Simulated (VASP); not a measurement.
# AgI (F-43m) in VASP: notebook

Runs on AgI. Level: r2SCAN. Tasks: elastic constants.

Program: VASP 6.6.1. These are calculated values, not measurements. Logs are shortened: lines on timing, memory, paths and dates and some standing lists are left out, and cuts for length are marked.

## 1. The cell of the first run

Symmetry: F-43m, No. 216, cubic system. The conventional cell has a = 6.240 Å, b = 6.240 Å, c = 6.240 Å, α = 90.00°, β = 90.00°, γ = 90.00°. Within 3.6 Å of Ag (site symmetry -43m) lie 4 I at 2.70 Å. I (site symmetry -43m) has 4 Ag at 2.70 Å within 3.6 Å.

## 2. Elastic constants, r2SCAN

INCAR

```
PREC = Accurate
ENCUT = 550
EDIFF = 1E-8
ISMEAR = 0
SIGMA = 0.01
LREAL = False
LASPH = True
NELM = 120
ALGO = Normal
ISIF = 3
LWAVE = False
LCHARG = False
METAGGA = R2SCAN
LMIXTAU = True
NBANDS = 16
IBRION = 6
NFREE = 2
POTIM = 0.015
NSW = 1
GGA_COMPAT = False
KPAR = 4
```

KPOINTS

```
Automatic mesh
0
Gamma
  8 8 8
```

POSCAR

```
AgI
1.0
    0.0000000000      3.1198298284      3.1198298284
    3.1198298284      0.0000000000      3.1198298284
    3.1198298284      3.1198298284      0.0000000000
Ag I
1 1
Direct
    0.0000000000      0.0000000000      0.0000000000
    0.7500000000      0.7500000000      0.7500000000
```

Potentials or basis: VASP PAW PBE potentials, release 64 (Ag, I).

Started as:

```
cat potpaw_PBE.64/Ag/POTCAR potpaw_PBE.64/I/POTCAR > POTCAR
mpirun -np 4 vasp_std > vasp.out
```

OUTCAR:

```text
PREC = Accurate
   ENCUT = 550
   EDIFF = 1E-8
   ISMEAR = 0
   LREAL = False
   LASPH = True
   NELM = 120
   ISIF = 3
   METAGGA = R2SCAN
   IBRION = 6
   NFREE = 2
   POTIM = 0.015
   NSW = 1

 ion  position               nearest neighbor table
   1  0.000  0.000  0.000-   2 2.70   2 2.70   2 2.70   2 2.70
   2  0.750  0.750  0.750-   1 2.70   1 2.70   1 2.70   1 2.70

  LATTYP: Found a face centered cubic cell.
 ALAT       =     6.2396596568

  Lattice vectors:

 A1 = (   0.0000000000,   3.1198298284,   3.1198298284)
 A2 = (   3.1198298284,   0.0000000000,   3.1198298284)
 A3 = (   3.1198298284,   3.1198298284,   0.0000000000)

Analysis of symmetry for initial positions (statically):
=====================================================================
 Subroutine PRICEL returns:
 Original cell was already a primitive cell.

 Routine SETGRP: Setting up the symmetry group for a
 face centered cubic supercell.

 Subroutine GETGRP returns: Found 24 space group operations
 (whereof 24 operations were pure point group operations)
 out of a pool of 48 trial point group operations.

The static configuration has the point symmetry T_d .

Analysis of symmetry for dynamics (positions and initial velocities):
=====================================================================
 Subroutine PRICEL returns:
 Original cell was already a primitive cell.

 Routine SETGRP: Setting up the symmetry group for a
 face centered cubic supercell.

 Subroutine GETGRP returns: Found 24 space group operations
 (whereof 24 operations were pure point group operations)
 out of a pool of 48 trial point group operations.

The dynamic configuration has the point symmetry T_d .

 Subroutine INISYM returns: Found 24 space group operations
 (whereof 24 operations are pure point group operations),
 and found     1 'primitive' translations

[... 340 lines left out ...]
 fundamental gap:      1.7911639823
 Fermi energy:         4.4441390160

 k-point     1 :       0.0000    0.0000    0.0000
  band No.  band energies     occupation
      1      -9.6406      2.00000
      2      -0.8503      2.00000
      3      -0.8292      2.00000
      4      -0.8076      2.00000
      5       0.6238      2.00000
      6       0.6241      2.00000
[... 433 lines left out ...]
      3      -0.6106      2.00000
      4      -0.3923      2.00000
      5       0.5789      2.00000
      6       0.6799      2.00000
[... 8 lines left out ...]
     15      15.5934      0.00000
     16      16.4914      0.00000

 [... further k-points ...]
[... 5 lines left out ...]
  --------------------------------------------------------------------------------------
  -------------------------------------------------------------------------------------
  Total        2.5793285      2.5816227      2.5816227      0.0000000     -0.1297194      0.0000000
  in kB       68.0447349     68.1052585     68.1052585      0.0000000     -3.4221003      0.0000000
  external PRESSURE =      68.0850840 kB  Pullay stress =       0.0000000 kB
[... 17 lines left out ...]
  FREE ENERGIE OF THE ION-ELECTRON SYSTEM (eV)
  ---------------------------------------------------
  free  energy   TOTEN  =       -46.3399980585 eV

  energy  without entropy=      -46.3399980585  energy(sigma->0) =      -46.33999806

 INTERNAL STRAIN TENSORS FROM STRAINED CELLS
 ============================================

 INTERNAL STRAIN TENSOR FOR ION    1 for displacements in x,y,z  (eV/Angst):
          X           Y           Z          XY          YZ          ZX
  --------------------------------------------------------------------------------
  x     0.00000     0.00000    -0.00000     0.00000    -8.64730    -0.00000
  y     0.00000     0.00000    -0.00000    -0.00000    -0.00000    -8.64729
  z     0.00000     0.00000    -0.00000    -8.64592     0.00000     0.00000

 INTERNAL STRAIN TENSORS FROM DISPLACED ATOMS
 ============================================

 INTERNAL STRAIN TENSOR FOR ION    1 for displacements in x,y,z  (eV/Angst):
          X           Y           Z          XY          YZ          ZX
  --------------------------------------------------------------------------------
  x     0.00000     0.00000     0.00000     0.00000    -8.64955     0.00000
  y    -0.00000    -0.00000    -0.00000     0.00000     0.00000    -8.64955
  z     0.00000     0.00000     0.00000    -8.64955     0.00000     0.00000

 INTERNAL STRAIN TENSOR FOR ION    2 for displacements in x,y,z  (eV/Angst):
          X           Y           Z          XY          YZ          ZX
  --------------------------------------------------------------------------------
  x     0.00000    -0.00000    -0.00000     0.00000     8.64694     0.00000
  y     0.00000     0.00000     0.00000     0.00000     0.00000     8.64694
  z    -0.00000    -0.00000     0.00000     8.64694     0.00000     0.00000

 Eigenvectors and eigenvalues of the dynamical matrix
 ----------------------------------------------------

   1 f  =    4.178558 THz    26.254655 2PiTHz  139.381698 cm-1    17.281120 meV
             X         Y         Z           dx          dy          dz
      0.000000  0.000000  0.000000     0.000000    0.735514    0.000000
      4.679745  4.679745  4.679745     0.000000   -0.677510    0.000000
[... 21 lines left out ...]
   6 f/i=    0.001841 THz     0.011566 2PiTHz    0.061404 cm-1     0.007613 meV
             X         Y         Z           dx          dy          dz
      0.000000  0.000000  0.000000     0.000000    0.000000   -0.677510
      4.679745  4.679745  4.679745     0.000000    0.000000   -0.735514

--------------------------------------------------------------------------------------------------------

 ELASTIC MODULI CONTR FROM IONIC RELAXATION (kBar)
 Direction    XX          YY          ZZ          XY          YZ          ZX
 --------------------------------------------------------------------------------
 XX          -0.0000     -0.0000     -0.0000      0.0000      0.0000     -0.0000
 YY          -0.0000     -0.0000     -0.0000      0.0000      0.0000     -0.0000
 ZZ          -0.0000     -0.0000     -0.0000      0.0000      0.0000     -0.0000
 XY           0.0000      0.0000      0.0000   -473.6984      0.0000      0.0000
 YZ           0.0000      0.0000      0.0000      0.0000   -473.6984      0.0000
 ZX          -0.0000     -0.0000     -0.0000      0.0000      0.0000   -473.6984
 --------------------------------------------------------------------------------

 TOTAL ELASTIC MODULI (kBar)
 Direction    XX          YY          ZZ          XY          YZ          ZX
 --------------------------------------------------------------------------------
 XX         533.8745    563.0878    563.0878      0.0000      0.0000      0.0000
 YY         563.0878    533.8745    563.0878      0.0000      0.0000     -0.0000
 ZZ         563.0878    563.0878    533.8745     -0.0000      0.0000     -0.0000
 XY           0.0000      0.0000     -0.0000    -14.6582      0.0000      0.0000
 YZ           0.0000      0.0000      0.0000      0.0000    -14.6582      0.0000
 ZX           0.0000     -0.0000     -0.0000      0.0000      0.0000    -14.6582
 --------------------------------------------------------------------------------
```

OSZICAR:

```text
N       E                     dE             d eps       ncg     rms          rms(c)
DAV:   1     0.518152636288E+02    0.51815E+02   -0.83166E+03   928   0.103E+03
DAV:   2    -0.475761967148E+02   -0.99391E+02   -0.93214E+02  1160   0.210E+02
DAV:   3    -0.508973165692E+02   -0.33211E+01   -0.33147E+01  1128   0.401E+01
[... 293 lines left out ...]
DAV:   6    -0.463399974925E+02   -0.29597E-04   -0.20383E-05  3280   0.338E-02    0.625E-03
DAV:   7    -0.463399978537E+02   -0.36112E-06   -0.46159E-07  4152   0.626E-03    0.188E-03
DAV:   8    -0.463399978824E+02   -0.28731E-07   -0.81472E-08  3304   0.275E-03    0.176E-03
DAV:   9    -0.463399980269E+02   -0.14453E-06   -0.36940E-08  3488   0.159E-03    0.486E-04
DAV:  10    -0.463399980595E+02   -0.32610E-07   -0.20337E-08  2864   0.115E-03    0.304E-04
DAV:  11    -0.463399980585E+02    0.10170E-08   -0.14398E-09  1920   0.274E-04
  17 F= -.46339998E+02 E0= -.46339998E+02  d E =-.642092E-39
```

stdout:

```text
POSCAR found type information on POSCAR AgI
 POSCAR found :  2 types and       2 ions
 scaLAPACK will be used
 -----------------------------------------------------------------------------
|                                                                             |
|                                                                             |
|     You enforced a specific xc type in the INCAR file but a different       |
|     I HOPE YOU KNOW WHAT YOU ARE DOING!                                     |
[... 32 lines left out ...]
 Finite differences progress:
 bond charge predicted
 Finite differences progress:
 bond charge predicted
 Finite differences progress:
 bond charge predicted
 Finite differences progress:
 bond charge predicted
 Finite differences progress:
 bond charge predicted
 Finite differences progress:
 bond charge predicted
 Finite differences progress:
```

Run time: 29 min. Hardware: 4 MPI ranks of Intel Xeon Platinum 8259CL at 2.50GHz (Skylake/Cascade Lake), shared host; peak memory 0.43 GiB.

What came out:

```yaml
Elastic_constants_C11_C12_C44: 60, 63, -1 GPa
Voigt_bulk_modulus: 62 GPa
Highest_phonon_frequency_at_Γ_LO-TO_splitting_left_out: 139 cm⁻¹
```

Phonon frequencies in cm⁻¹ (negative: imaginary):
| q point | frequencies |
| --- | --- |
| (0.000, 0.000, 0.000) | 0 0 0 139 139 139 |

Elastic tensor in Voigt notation (GPa, in the Cartesian axes of the cell as first typed):
```
60 63 63  0  0  0
63 60 63  0  0  0
63 63 60  0  0  0
 0  0  0 -1  0  0
 0  0  0  0 -1  0
 0  0  0  0  0 -1
```

Clamped-ion elastic tensor (GPa):
```
60 63 63  0  0  0
63 60 63  0  0  0
63 63 60  0  0  0
 0  0  0 46  0  0
 0  0  0  0 46  0
 0  0  0  0  0 46
```

Note on the elastic constants: the cell is under a pressure of 6.8 GPa, the mean of the first three numbers on OUTCAR's first "in kB" line. That line isn't among those quoted here. With IBRION = 6, VASP's tables follow a convention in which the nine constants of the upper-left block (C11, C12, …, C33) lack the cell's pressure, while stability, moduli and sound speeds follow from the slopes of stress against strain, which include it. So 6.8 GPa was added to those nine, and the others, such as C44, are unchanged. That makes C11 60 GPa in place of 53, and the Voigt bulk modulus 62 GPa in place of 55. The table in the OUTCAR excerpt is as VASP printed it.

Caveat: the cell is under stress, which shifts elastic constants; the elastic tensor has a negative eigenvalue, so either the cell is unstable as it stands or the mesh is too thin; the PAW data sets were made with another functional, which shifts forces and pressure a little; spin-orbit coupling is left out, which moves the levels of the heavy elements.

## 3. Elastic constants, r2SCAN

This run uses another cell than the first one, of 29.08 Å³/atom.

INCAR

```
SYSTEM = AgI
  PREC = Accurate
  ENCUT = 550
  EDIFF = 1E-8
  ISMEAR = 0
  SIGMA = 0.01
  LREAL = .False.
  LASPH = .True.
  NELM = 120
  ALGO = Normal
  ISIF = 3
  LWAVE = .False.
  LCHARG = .False.
  METAGGA = R2SCAN
  LMIXTAU = .True.
  NBANDS = 16
  IBRION = 6
  NFREE = 2
  POTIM = 0.015
  NSW = 1
  GGA_COMPAT = .False.
  KPAR = 4
```

KPOINTS

```
regular mesh
0
Gamma
  8 8 8
  0 0 0
```

POSCAR

```
AgI
1.0
    0.0000000000      3.0751984684      3.0751984684
    3.0751984684      0.0000000000      3.0751984684
    3.0751984684      3.0751984684      0.0000000000
Ag I
1 1
Direct
    0.0000000000      0.0000000000      0.0000000000
    0.7500000000      0.7500000000      0.7500000000
```

Potentials or basis: VASP PAW PBE potentials, release 64 (Ag, I).

Started as:

```
cat potpaw_PBE.64/Ag/POTCAR potpaw_PBE.64/I/POTCAR > POTCAR
mpirun -np 4 vasp_std > vasp.out
```

Wall time 19 min (4 MPI ranks of Intel Xeon Platinum 8488C (Sapphire Rapids), shared host); peak memory 0.4 GiB.

The run converged. Its results:

* Elastic constants C11, C12, C44: 71, 78, -6 GPa
* Voigt bulk modulus: 75 GPa
* Highest phonon frequency at Γ, LO-TO splitting left out: 153 cm⁻¹

Phonon frequencies in cm⁻¹ (negative: imaginary):
```
              q point        frequencies
(0.000, 0.000, 0.000)  0 0 0 153 153 153
```

Elastic tensor in Voigt notation (GPa, in the Cartesian axes of the cell as first typed):
```
71 78 78  0  0  0
78 71 78  0  0  0
78 78 71  0  0  0
 0  0  0 -6  0  0
 0  0  0  0 -6  0
 0  0  0  0  0 -6
```

Clamped-ion elastic tensor (GPa):
```
71 78 78  0  0  0
78 71 78  0  0  0
78 78 71  0  0  0
 0  0  0 55  0  0
 0  0  0  0 55  0
 0  0  0  0  0 55
```

Note on the elastic constants: here the cell is under a pressure of 9.8 GPa, so 9.8 GPa was added to the nine constants of the upper-left block (C11, C12, …, C33). That makes C11 71 GPa in place of 61, and the Voigt bulk modulus 75 GPa in place of 66.

Caveat: the cell is under stress, which shifts elastic constants; the elastic tensor has a negative eigenvalue, so either the cell is unstable as it stands or the mesh is too thin; the PAW data sets were made with another functional, which shifts forces and pressure a little; spin-orbit coupling is left out, which moves the levels of the heavy elements.
